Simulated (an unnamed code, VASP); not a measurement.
**One calculation of NbIn4P3, two programs**

Contents of INCAR:

```
ALGO = Normal
EDIFF = 1E-6
ENCUT = 520
GGA = PE
ISIF = 2
ISMEAR = 0
LASPH = True
LCHARG = False
LREAL = False
LWAVE = False
NBANDS = 50
NELM = 80
PREC = Accurate
SIGMA = 0.2
```

Contents of KPOINTS:

```
k-points
0
Gamma
  6 6 2
```

POSCAR

```
NbIn4P3
1.0
    4.8008866621      0.0000000000      0.0000000000
   -2.4004433310      4.1576898101      0.0000000000
    0.0000000000      0.0000000000     10.8378690201
Nb In P
1 4 3
Direct
    1.0000000000      0.0000000000      0.0000000000
    0.3333333333      0.6666666667      0.5000000000
    0.6666666667      0.3333333333      0.5000000000
    0.0000000000      0.0000000000      0.7410629419
    1.0000000000      1.0000000000      0.2589370581
    0.3333333333      0.6666666667      1.0000000000
    0.6666666667      0.3333333333      0.0000000000
    0.0000000000      1.0000000000      0.5000000000
```

Input for the unnamed code:

```yaml
crystal:
  lattice:
    - [4.8008866621, 0.0, 0.0]
    - [-2.400443331, 4.1576898101, 0.0]
    - [0.0, 0.0, 10.8378690201]
  atoms:
    - { symbol: Nb, position: [1.0, 0.0, 0.0] }
    - { symbol: In, position: [0.3333333333, 0.6666666667, 0.5] }
    - { symbol: In, position: [0.6666666667, 0.3333333333, 0.5] }
    - { symbol: In, position: [0.0, 0.0, 0.7410629419] }
    - { symbol: In, position: [1.0, 1.0, 0.2589370581] }
    - { symbol: P, position: [0.3333333333, 0.6666666667, 1.0] }
    - { symbol: P, position: [0.6666666667, 0.3333333333, 0.0] }
    - { symbol: P, position: [0.0, 1.0, 0.5] }
basis:
  ecutwfc: 420
kpoints:
  mp_grid: { grid: [6, 6, 2] }
hamiltonian:
  xc: pbe
scf:
  occupations: { method: gaussian, width: 0.2 }
  lower_state_search: "off"
output:
  forces: true
  stress: true
  eigenvalues: true
```

Alike in both runs: task single point; functional PBE; k mesh 6 × 6 × 2; occupations gaussian, width 0.2 eV; no spin polarisation.

|  | VASP | unnamed code |
| --- | --- | --- |
| version | VASP 6.6.1 | unnamed code |
| potentials or method | VASP PAW PBE potentials, release 64 (Nb_sv, In_d, P) | scalar-relativistic, plane waves, PAW |
| plane-wave cutoff (eV) | 520 | 420 |
| valence electrons in the cell | 80 | 80 |

```tsv
	VASP	unnamed code	unnamed code less VASP
gap on the k mesh at the Fermi level (eV)	none	none	-
pressure (GPa)	-0.1	-0.1	+0.06
traceless stress, the component that is largest in VASP (GPa)	1.94	1.92	-0.023
rms of the force components (eV/Å)	0.103	0.100	-0.0024
```

Atom by atom the forces differ by 0.002 eV/Å (rms over components). A gap of «none» marks a metal or a gap that the smearing closes. The functional is the same, so the differences come from potentials, cutoffs and numerics.

Time and hardware:

|  | unnamed code | VASP |
| --- | --- | --- |
| wall time | 3 s | not given |
| run on | 1 thread | 1 core |
| processor | AMD EPYC 9R45 (Zen 5) | Intel Xeon 6975P-C (Granite Rapids) |
| launch command | `dft run input.yaml --threads 1 --pin off --max-ram 2560MiB --backend cpu --events-out ev --progress --plain --runs-dir out` | `mpirun -np 1 vasp_std > vasp.out` |

Each run was timed once on a shared host, so it is rough. A time includes anything else that the run computed. The unnamed code was a development build. These times show the scale of the cost.
